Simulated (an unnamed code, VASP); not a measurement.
**Two plane-wave programs on Te2Mo**

Contents of INCAR:

```
SYSTEM = Te2Mo
  PREC = Accurate
  ENCUT = 520
  EDIFF = 1E-7
  ISMEAR = 0
  SIGMA = 0.05
  LREAL = .False.
  LASPH = .True.
  NELM = 60
  ALGO = Normal
  ISIF = 2
  LWAVE = .False.
  LCHARG = .True.
  LELF = .True.
  LVHAR = .True.
  NBANDS = 20
```

File KPOINTS:

```
Automatic mesh
0
Gamma
  12 12 2
  0 0 0
```

POSCAR

```
Te2Mo
1.0
    3.5602328140      0.0000000000      0.0000000000
   -1.7801164070      3.0832520603      0.0000000000
    0.0000000000      0.0000000000     17.5240578200
Te Mo
2 1
Direct
    0.3333333333      0.6666666667      0.8978554500
    0.3333333333      0.6666666667      0.1021445500
   -0.0664570416     -0.0486499310      0.0000000000
```

Input for the unnamed code:

```yaml
crystal:
  lattice:
    - [3.560232814, 0.0, 0.0]
    - [-1.780116407, 3.0832520603, 0.0]
    - [0.0, 0.0, 17.52405782]
  atoms:
    - { symbol: Te, position: [0.3333333333, 0.6666666667, 0.89785545] }
    - { symbol: Te, position: [0.3333333333, 0.6666666667, 0.10214455] }
    - { symbol: Mo, position: [-0.0664570416, -0.048649931, 0.0] }
basis:
  ecutwfc: 420
kpoints:
  mp_grid: { grid: [12, 12, 2] }
hamiltonian:
  xc: lda
scf:
  occupations: { method: gaussian, width: 0.05 }
output:
  forces: true
  stress: true
  eigenvalues: true
```

Alike in both runs: task single point; functional LDA; k mesh 12 × 12 × 2; occupations gaussian, width 0.05 eV; no spin polarisation.

```csv
,VASP,unnamed code
version,VASP 6.6.1,unnamed code
potentials or method,"VASP PAW LDA potentials, release 64 (Te, Mo_sv)","scalar-relativistic, plane waves, PAW"
plane-wave cutoff (eV),520,420
valence electrons in the cell,26,46
```

|  | VASP | unnamed code | unnamed code less VASP |
| --- | --- | --- | --- |
| gap on the k mesh at the Fermi level (eV) | 0.92 | 0.93 | +0.008 |
| least direct gap on the mesh (eV) | 1.03 | 1.03 | 0.000 |
| rms of the force components (eV/Å) | 1.210 | 1.207 | -0.0028 |

LDA's correlation is that of Perdew and Zunger in VASP and of Perdew and Wang (1992) in the unnamed code. Atom by atom the forces differ by 0.025 eV/Å (rms over components). VASP's potentials hold 26 valence electrons a cell and the unnamed code's 46, so a difference there can come from the potentials and not from the codes.

Spin-orbit coupling is off throughout.

Cost of the runs:

- unnamed code: 71 s of wall time on 1 thread of an AMD EPYC (Zen 3), started by `dft run input.yaml --threads 1 --pin off --max-ram 2560MiB --backend cpu --events-out ev --progress --plain --runs-dir out`.

Each time is that of a single run on a host shared with other jobs, which can slow it. A time includes anything else that the run computed. The unnamed code was a development build. These times show the scale of the cost.
